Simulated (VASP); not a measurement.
# MgS: single point with PBE-based screened hybrid with 10 % exact exchange

MgS:

```
CELL_PARAMETERS angstrom
0.06676 2.51847 2.70689
3.05218 0.19366 2.57999
3.39229 2.73167 -0.14645
ATOMIC_POSITIONS crystal
Mg 0.99604 0.00489 0.00570
S 0.75396 0.74511 0.74430
```

```yaml
Program: VASP 6.6.1
Task: single point
Functional: PBE-based screened hybrid with 10 % exact exchange
Potentials_or_basis: VASP PAW PBE potentials, release 64 (Mg, S)
Cutoff: 520 eV
k_mesh: 5 × 5 × 4
Occupations: fermi-dirac, width 0.05 eV
Spin: no spin polarisation
```

```
Pressure               : 4.2 GPa
Largest force          : 1.775 eV/Å
Band gap on the k mesh : 3.15 eV (least direct gap 3.23 eV)
```

Forces in eV/Å, atoms in the order of the input:
```
Mg  -0.987  0.859 -1.199
S    0.987 -0.859  1.199
```

Stress tensor (GPa, compression positive):
```
 0.14 -8.52  6.25
-8.52  5.78 -2.87
 6.25 -2.87  6.63
```

Levels at points of the mesh, in eV from the valence-band top:
```tsv
k point	band 2	band 3	band 4	band 5	band 6	band 7
(0.00, 0.00, 0.00)	-0.92	-0.41	-0.08	3.15	7.14	8.23
(0.00, 0.00, 0.50)	-4.01	-0.99	0.00	5.44	7.80	8.36
```

Run time: 15 min on 1 thread of Intel(R) Xeon(R) Platinum 8259CL CPU @ 2.50GHz (Skylake/Cascade Lake) (shared host), peak memory 0.3 GiB.

Caveat: the k points lie up to 0.42 Å⁻¹ apart; the PAW data sets were made with another functional, which shifts forces and pressure a little. A k mesh can miss the band edges.
